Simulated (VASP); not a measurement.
# HfSi2B4 (P-62m) in VASP: relaxation of cell and atoms with PBE

Aim: the relaxation of cell and atoms of HfSi2B4 with PBE.

Program: VASP 6.6.1. These are calculated values, not measurements. Logs are shortened: lines on timing, memory, paths and dates and some standing lists are left out, and cuts for length are marked.

**1. The cell of the first run**

It takes space group P-62m (No. 189, hexagonal). Conventional cell: a = 4.213 Å, b = 4.213 Å, c = 5.858 Å, α = 90.00°, β = 90.00°, γ = 120.00°. Within 3.3 Å of Hf (site symmetry -62m) lie 6 Si at 2.43 Å and 8 B at 2.93 to 3.28 Å. Within 3.3 Å of Si (site symmetry -6) lie 3 Si at 2.43 Å and 3 Hf at 2.43 Å and 6 B at 3.23 Å. B (site symmetry m2m) has 1 B at 1.48 Å within 2.0 Å. B (site symmetry -62m) has 3 B at 1.48 Å within 2.0 Å.

The cell was generated, and may not be a known phase.

**2. Relaxation of cell and atoms, PBE**

Input file INCAR:

```
SYSTEM = HfSi2B4
ALGO     = Normal         ! electronic algorithm
EDIFF    = 1E-7           ! SCF threshold, eV
EDIFFG   = -0.08          ! ionic threshold
ENCUT    = 500            ! plane-wave cutoff, eV
GGA      = PE             ! functional
GGA_COMPAT= .False.      
IBRION   = 2              ! ionic algorithm
ISIF     = 3              ! what is computed and relaxed
ISMEAR   = 0              ! smearing method
LASPH    = .True.         ! aspherical terms in the spheres
LCHARG   = .False.        ! write CHGCAR
LREAL    = .False.        ! projectors in reciprocal space
LWAVE    = .False.        ! write WAVECAR
NELM     = 120            ! most SCF steps
NELMIN   = 4            
NSW      = 36             ! ionic steps
PREC     = Accurate       ! precision mode
SIGMA    = 0.2            ! smearing width, eV
```

Input file KPOINTS:

```
k-points
0
Gamma
  5 5 3
  0 0 0
```

Input file POSCAR:

```
HfSi2B4
1.0
    4.2132999300      0.0000000000      0.0000000000
   -2.1066499700      3.6488247800      0.0000000000
    0.0000000000      0.0000000000      5.8579583100
Hf Si B
1 2 4
Direct
    0.0000000000      0.0000000000      0.5000000000
    0.3333333300      0.6666666700      0.5000000000
    0.6666666700      0.3333333300      0.5000000000
    0.3501138800      0.0000000000      0.0000000000
    0.0000000000      0.3501138800      0.0000000000
    0.6498861200      0.6498861200      0.0000000000
    0.0000000000      0.0000000000      0.0000000000
```

Potentials or basis: VASP PAW PBE potentials, release 64 (Hf_pv, Si, B).

Command:

```bash
cat potpaw_PBE.64/Hf_pv/POTCAR potpaw_PBE.64/Si/POTCAR potpaw_PBE.64/B/POTCAR > POTCAR
mpirun -np 1 vasp_std > vasp.out
```

OUTCAR:

```text
SYSTEM = HfSi2B4
   EDIFF = 1E-7
   EDIFFG = -0.08
   ENCUT = 500
   GGA = PE
   IBRION = 2
   ISIF = 3
   ISMEAR = 0
   LASPH = .True.
   LREAL = .False.
   NELM = 120
   NELMIN = 4
   NSW = 36
   PREC = Accurate

 ion  position               nearest neighbor table
   1  0.000  0.000  0.500-   2 2.43   3 2.43   3 2.43   2 2.43   3 2.43   2 2.43   7 2.93   7 2.93

   2  0.333  0.667  0.500-   3 2.43   1 2.43   3 2.43   1 2.43   1 2.43   3 2.43
   3  0.667  0.333  0.500-   2 2.43   1 2.43   2 2.43   1 2.43   1 2.43   2 2.43
   4  0.350  0.000  0.000-   7 1.48
   5  0.000  0.350  0.000-   7 1.48
   6  0.650  0.650  0.000-   7 1.48
   7  0.000  0.000  0.000-   4 1.48   6 1.48   5 1.48   1 2.93   1 2.93

  LATTYP: Found a hexagonal cell.
 ALAT       =     4.2132999300
 C/A-ratio  =     1.3903492292

  Lattice vectors:

 A1 = (   4.2132999300,   0.0000000000,   0.0000000000)
 A2 = (  -2.1066499700,   3.6488247800,   0.0000000000)
 A3 = (   0.0000000000,   0.0000000000,   5.8579583100)

Analysis of symmetry for initial positions (statically):
=====================================================================
 Subroutine PRICEL returns:
 Original cell was already a primitive cell.

 Routine SETGRP: Setting up the symmetry group for a
 hexagonal supercell.

 Subroutine GETGRP returns: Found 12 space group operations
 (whereof 12 operations were pure point group operations)
 out of a pool of 24 trial point group operations.

The static configuration has the point symmetry D_3h.

Analysis of symmetry for dynamics (positions and initial velocities):
=====================================================================
 Subroutine PRICEL returns:
 Original cell was already a primitive cell.

 Routine SETGRP: Setting up the symmetry group for a
 hexagonal supercell.

 Subroutine GETGRP returns: Found 12 space group operations
 (whereof 12 operations were pure point group operations)
 out of a pool of 24 trial point group operations.

The dynamic configuration has the point symmetry D_3h.

 Subroutine INISYM returns: Found 12 space group operations
 (whereof 12 operations are pure point group operations),
 and found     1 'primitive' translations

----------------------------------------------------------------------------------------

                                     Primitive cell

  volume of cell :      90.0579

  direct lattice vectors                    reciprocal lattice vectors
     4.213299930  0.000000000  0.000000000     0.237343654  0.137030422  0.000000000
    -2.106649970  3.648824780  0.000000000     0.000000000  0.274060844  0.000000000
     0.000000000  0.000000000  5.857958310     0.000000000  0.000000000  0.170707941

  length of vectors
     4.213299930  4.213299938  5.857958310     0.274060845  0.274060844  0.170707941

  position of ions in fractional coordinates (direct lattice)
     0.000000000  0.000000000  0.500000000
     0.333333330  0.666666670  0.500000000
     0.666666670  0.333333330  0.500000000
     0.350113880  0.000000000  0.000000000
     0.000000000  0.350113880  0.000000000
     0.649886120  0.649886120  0.000000000
     0.000000000  0.000000000  0.000000000

  ion indices of the primitive-cell ions
   primitive index   ion index
                 1           1
                 2           2
                 3           3
                 4           4
                 5           5
                 6           6
                 7           7

----------------------------------------------------------------------------------------

 KPOINTS: k-points

Automatic generation of k-mesh.
 Grid dimensions read from file:
 generate k-points for:    5    5    3

 Generating k-lattice:

  Cartesian coordinates                     Fractional coordinates (reciprocal lattice)
     0.047468731  0.027406084  0.000000000     0.200000000  0.000000000  0.000000000
     0.000000000  0.054812169  0.000000000     0.000000000  0.200000000  0.000000000
     0.000000000  0.000000000  0.056902647     0.000000000  0.000000000  0.333333333

  Length of vectors
     0.054812169  0.054812169  0.056902647

  Shift w.r.t. Gamma in fractional coordinates (k-lattice)
     0.000000000  0.000000000  0.000000000

 Subroutine IBZKPT returns following result:
 ===========================================

 Found     10 irreducible k-points:

 Following reciprocal coordinates:
            Coordinates               Weight
  0.000000  0.000000  0.000000      1.000000
  0.200000  0.000000  0.000000      6.000000
  0.400000  0.000000  0.000000      6.000000
  0.200000  0.200000  0.000000      6.000000
  0.400000  0.200000  0.000000      6.000000
  0.000000  0.000000  0.333333      2.000000
  0.200000  0.000000  0.333333     12.000000
  0.400000  0.000000  0.333333     12.000000
  0.200000  0.200000  0.333333     12.000000
  0.400000  0.200000  0.333333     12.000000
   k-points           NKPTS =     10   k-points in BZ     NKDIM =     10   number of bands    NBANDS=     19
   number of dos      NEDOS =    301   number of ions     NIONS =      7
   total plane-waves  NPLWV =  49152
   dimension x,y,z NGX =    32 NGY =   32 NGZ =   48
   dimension x,y,z NGXF=    64 NGYF=   64 NGZF=   96
   ions per type =               1   2   4
   NGX,Y,Z   is equivalent  to a cutoff of  12.63, 12.63, 13.62 a.u.
   NGXF,Y,Z  is equivalent  to a cutoff of  25.25, 25.25, 27.24 a.u.
 SYSTEM =  HfSi2B4
   PREC   = accura    normal or accurate (medium, high low for compatibility)
   ISTART =      0    job   : 0-new  1-cont  2-samecut
   ICHARG =      2    charge: 1-file 2-atom 10-const
   ISPIN  =      1    spin polarized calculation?
   LNONCOLLINEAR =      F non collinear calculations
   LSORBIT =      F    spin-orbit coupling
   LASPH  =      T    aspherical Exc in radial PAW
   ENCUT  =  500.0 eV  36.75 Ry    6.06 a.u.   7.68  7.68 10.68*2*pi/ulx,y,z
   NELM   =    120;   NELMIN=  4; NELMDL= -5     # of ELM steps
   EDIFF  = 0.1E-06   stopping-criterion for ELM
   LREAL  =      F    real-space projection
   EDIFFG = -.8E-01   stopping-criterion for IOM
   NSW    =     36    number of steps for IOM
   IBRION =      2    ionic relax: 0-MD 1-quasi-New 2-CG
   NFREE  =      1    steps in history (QN), initial steepest desc. (CG)
   ISIF   =      3    stress and relaxation
   ISYM   =      2    0-nonsym 1-usesym 2-fastsym
   POTIM  = 0.5000    time-step for ionic-motion
   TEBEG  =    0.0;   TEEND  =   0.0 temperature during run
   PSTRESS=    0.0 pullay stress
   NELECT =      30.0000    total number of electrons
   NUPDOWN=      -1.0000    fix difference up-down
   EMIN   =  10.00;   EMAX   =-10.00  energy-range for DOS
   EFERMI =   0.00;   METHOD = LEGACY
   ISMEAR =     0;   SIGMA  =   0.20  broadening in eV -4-tet -1-fermi 0-gaus
   EFERMI_NEDOS =   21; number of points for ismear=-14 and -15
   IALGO  =     38    algorithm
   IMIX   =      4    mixing-type and parameters
     AMIX     =   0.40;   BMIX     =  1.00
     AMIX_MAG =   1.60;   BMIX_MAG =  1.00
  volume/ion in A,a.u.               =      12.87        86.82
  Fermi-wavevector in a.u.,A,eV,Ry     =   1.134858  2.144570 17.522967  1.287902
  Thomas-Fermi vector in A             =   2.271562
   LORBIT       =      0    0 simple, 1 ext, 2 COOP (PROOUT), +10 PAW based schemes
   GGA     = PE    functional components
   LHFCALC =     F    Hartree Fock is set to
   AEXX    =    0.0000 exact exchange contribution
   IVDW    =     0    specifies the selected vdW correction
   LEPSILON=     F    determine dielectric tensor
   LRPA    =     F    only Hartree local field effects (RPA)
 conjugate gradient relaxation of ions
 non-spin polarized calculation
 Gauss-broadening in eV      SIGMA  =   0.20
  energy-cutoff  :      500.00
  volume of cell :       90.06
 maximum number of plane-waves:      2314
 NGX is ok and might be reduce to    32

--------------------------------------- Ionic step        1  -------------------------------------------

 number of electron      30.0000001 magnetization

 Free energy of the ion-electron system (eV)
  ---------------------------------------------------
  ext. energy  EPLUGINS =         0.00000000
  ---------------------------------------------------
  free energy    TOTEN  =       -36.45922869 eV

  energy without entropy =      -36.38564619  energy(sigma->0) =      -36.42243744

------------------------ aborting loop because EDIFF is reached ----------------------------------------

  FORCE on cell =-STRESS in cart. coord.  units (eV):
  Direction    XX          YY          ZZ          XY          YZ          ZX
  --------------------------------------------------------------------------------------
  -------------------------------------------------------------------------------------
  Total       22.6288010     22.6288011    -10.1767743     -0.0000000     -0.0000000      0.0000000
  in kB      402.5783954    402.5783969   -181.0502226     -0.0000006     -0.0000000      0.0000000
  external PRESSURE =     208.0355232 kB  Pullay stress =       0.0000000 kB
[... 104 lines left out ...]
  FREE ENERGIE OF THE ION-ELECTRON SYSTEM (eV)
  ---------------------------------------------------
  free  energy   TOTEN  =       -38.8631754773 eV

  energy  without entropy=      -38.7771088070  energy(sigma->0) =      -38.82014214

[... ionic steps 4 to 13 ...]

--------------------------------------- Ionic step       14  -------------------------------------------

 number of electron      30.0000001 magnetization

------------------------ aborting loop because EDIFF is reached ----------------------------------------

  FORCE on cell =-STRESS in cart. coord.  units (eV):
  Direction    XX          YY          ZZ          XY          YZ          ZX
  --------------------------------------------------------------------------------------
  -------------------------------------------------------------------------------------
  Total       -1.6038069     -1.6038069     -0.3001913      0.0000000      0.0000000      0.0000000
  in kB      -30.6669956    -30.6669958     -5.7400699      0.0000001      0.0000000      0.0000000
  external PRESSURE =     -22.3580204 kB  Pullay stress =       0.0000000 kB
[... 67 lines left out ...]
  energy  without entropy=      -41.6872745079  energy(sigma->0) =      -41.73236485

--------------------------------------- Ionic step       16  -------------------------------------------

 number of electron      30.0000004 magnetization

 Free energy of the ion-electron system (eV)
  ---------------------------------------------------
  ext. energy  EPLUGINS =         0.00000000
  ---------------------------------------------------
  free energy    TOTEN  =       -41.78218690 eV

  energy without entropy =      -41.69189046  energy(sigma->0) =      -41.73703868

 E-fermi :   6.5725     XC(G=0): -11.3463

 val. band max:        6.5312618419   @ k =   0.4000   0.0000   0.0000
 cond. band min:       6.6131184672   @ k =   0.4000   0.0000   0.3333
 fundamental gap:      0.0818566253
 Fermi energy:         6.5724523899

 k-point     1 :       0.0000    0.0000    0.0000
  band No.  band energies     occupation
      1     -23.2995      2.00000
      2     -23.1154      2.00000
      3     -23.1154      2.00000
      4      -6.2108      2.00000
      5      -1.8492      2.00000
      6       0.4633      2.00000
[... 11 lines left out ...]
     18       8.7775      0.00000
     19       8.9482      0.00000
[... 230 lines left out ...]
  FREE ENERGIE OF THE ION-ELECTRON SYSTEM (eV)
  ---------------------------------------------------
  free  energy   TOTEN  =       -41.7821869028 eV

  energy  without entropy=      -41.6918904636  energy(sigma->0) =      -41.73703868

 reached required accuracy - stopping structural energy minimisation
```

It took 4.4 min on 1 thread of Intel Xeon 8481C, shared host; peak memory 0.24 GiB.

Results:

```yaml
Free_energy: -41.7822 eV
Relaxed_volume: 11.83 Å³/atom
Relaxed_cell: a = 4.789 Å, b = 4.789 Å, c = 4.169 Å, α = 90.00°, β = 90.00°, γ = 120.00°
Space_group_after_relaxing_to_0.1_Å: P-62m (No. 189)
Energy_gained_by_relaxing: 760.4 meV/atom
Ionic_steps: 16
Pressure_after_relaxing: 0.0 GPa
Band_gap_on_the_k_mesh: zero (bands 15 and 16 overlap by 1.35 eV)
```

Forces on the atoms (eV/Å):
```
Hf   0.000  0.000  0.000
Si   0.000  0.000  0.000
Si   0.000  0.000  0.000
B   -0.003  0.000  0.000
B    0.001 -0.002  0.000
B    0.001  0.002  0.000
B    0.000  0.000  0.000
```

The path:
```tsv
step	energy change (eV)	largest force (eV/Å)	pressure (GPa)	volume (Å³)
1	0.0000	5.1001	20.80	90.06
2	-0.8041	1.9649	-21.82	111.90
3	-2.4039	0.5234	-9.77	100.60
4	-2.4105	0.3910	-8.85	100.11
5	-3.3636	0.6099	-8.19	92.25
6	-3.8269	1.7475	25.14	68.56
7	-4.2564	1.1241	-3.18	82.67
8	-4.4080	1.5592	2.63	78.26
9	-4.4653	1.7334	11.88	73.41
10	-4.4757	1.7184	6.15	76.18
11	-4.8859	1.3305	7.87	75.68
12	-4.8908	1.3574	7.67	75.73
13	-5.2348	0.7948	1.11	80.44
14	-5.3044	0.3852	-2.24	83.79
15	-5.3182	0.2057	1.15	82.35
16	-5.3230	0.0025	-0.02	82.83
```

Final structure:
```cif
data_structure
_symmetry_space_group_name_H-M 'P 1'
_symmetry_Int_Tables_number 1
_cell_length_a 4.7894
_cell_length_b 4.7894
_cell_length_c 4.1694
_cell_angle_alpha 90.000
_cell_angle_beta 90.000
_cell_angle_gamma 120.000
_cell_volume 82.83
loop_
_atom_site_label
_atom_site_type_symbol
_atom_site_fract_x
_atom_site_fract_y
_atom_site_fract_z
_atom_site_occupancy
Hf1 Hf 0.00000 0.00000 0.50000 1
Si1 Si 0.33333 0.66667 0.50000 1
Si2 Si 0.66667 0.33333 0.50000 1
B1 B 0.34555 0.00000 0.00000 1
B2 B 0.00000 0.34555 0.00000 1
B3 B 0.65445 0.65445 0.00000 1
B4 B 0.00000 0.00000 0.00000 1
```

Levels at points of the mesh, in eV from the Fermi level:
```tsv
k point	band 12	band 13	band 14	band 15	band 16	band 17	band 18	band 19
(0.00, 0.00, 0.00)	-2.62	-0.80	-0.80	1.26	1.26	2.20	2.21	2.38
```

Caveat: a cell axis changed by over 15 % at a fixed basis, so the end point is rough; spin-orbit coupling is left out, which moves the levels of the heavy elements.

The gap in the log of VASP goes by the Fermi energy; the results here count the filled bands.